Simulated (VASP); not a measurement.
Ta:

```
Ta
1.0
    -1.65128    1.65128    1.65128
     1.65128   -1.65128    1.65128
     1.65128    1.65128   -1.65128
Ta
1
Cartesian
  0.0000 0.0000 0.0000
```

| Property | Result |
| --- | --- |
| Program | VASP 6.6.1 |
| Task | relaxation of cell and atoms |
| Functional | RPBE |
| Potentials or basis | VASP PAW PBE potentials, release 64 (Ta_pv) |
| Cutoff | 500 eV |
| k mesh | 13 × 13 × 13 |
| Occupations | fermi-dirac, width 0.15 eV |
| Spin | no spin polarisation |

At the start: pressure 7.1 GPa; volume 18.01 Å³/atom.

Question: How do energy, volume and symmetry change on relaxing?

Answer: Over 4 steps the energy falls by 14.1 meV/atom and the volume is 18.66 Å³/atom (+3.6 %); space group Im-3m (No. 229, to 0.1 Å) before and after.

Step by step:
| step | energy change (eV) | largest force (eV/Å) | pressure (GPa) | volume (Å³) |
| --- | --- | --- | --- | --- |
| 1 | 0.0000 | 0.0000 | 7.15 | 18.01 |
| 2 | 0.0503 | 0.0000 | -12.67 | 20.19 |
| 3 | -0.0141 | 0.0000 | -0.17 | 18.68 |
| 4 | -0.0141 | 0.0000 | -0.01 | 18.66 |

Final structure:
```xyz
1
Lattice="-1.6710 1.6710 1.6710 1.6710 -1.6710 1.6710 1.6710 1.6710 -1.6710" Properties=species:S:1:pos:R:3 pbc="T T T"
Ta    0.0000    0.0000    0.0000
```

Caveat: the PAW data sets were made with another functional, which shifts forces and pressure a little.

Time and hardware: the RPBE cell relaxation behind this took 30 s of wall time on one MPI rank of Intel Xeon 8481C. Command: `mpirun -np 1 vasp_std > vasp.out`. The host was shared with other jobs, which can slow a run.
